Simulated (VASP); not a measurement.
## Ti3C: single point with PBE

Ti3C:

```
Ti C
1.0
     3.03111    0.00000    0.00000
    -1.51556    2.62502    0.00000
     0.00000    0.00000    7.34268
Ti C
3 1
Direct
  0.00000 0.00000 0.67391
  0.00000 0.00000 0.32609
  0.33333 0.66667 0.00000
  0.33333 0.66667 0.50000
```

The cell was generated, and may not be a known phase.

| Property | Result |
| --- | --- |
| Program | VASP 6.6.1 |
| Task | single point |
| Functional | PBE |
| Potentials or basis | VASP PAW PBE potentials, release 64 (Ti_sv, C) |
| Cutoff | 600 eV |
| k mesh | 8 × 8 × 3 |
| Occupations | gaussian, width 0.2 eV |
| Spin | no spin polarisation |

The pressure is 0.0 GPa, the largest force is 0.015 eV/Å and the band gap on the k mesh is zero (bands 20 and 21 overlap by 0.39 eV).

Forces on the atoms (eV/Å):
```
Ti   0.000  0.000  0.015
Ti   0.000  0.000 -0.015
Ti   0.000  0.000  0.000
C    0.000  0.000  0.000
```

Stress tensor (GPa, compression positive):
```
 0.00  0.00  0.00
 0.00  0.00  0.00
 0.00  0.00 -0.08
```

Levels at points of the mesh, in eV from the Fermi level:
```
           k point  band 17  band 18  band 19  band 20  band 21  band 22  band 23  band 24
(0.00, 0.00, 0.00)    -1.72    -1.51     0.04     0.26     0.77     0.77     0.79     0.79
(0.50, 0.00, 0.00)    -1.98    -1.43    -1.24     0.10     0.37     0.54     1.02     1.32
```

Run time: 37 s on 1 thread of Intel Xeon 8481C (shared host), peak memory 0.19 GiB.
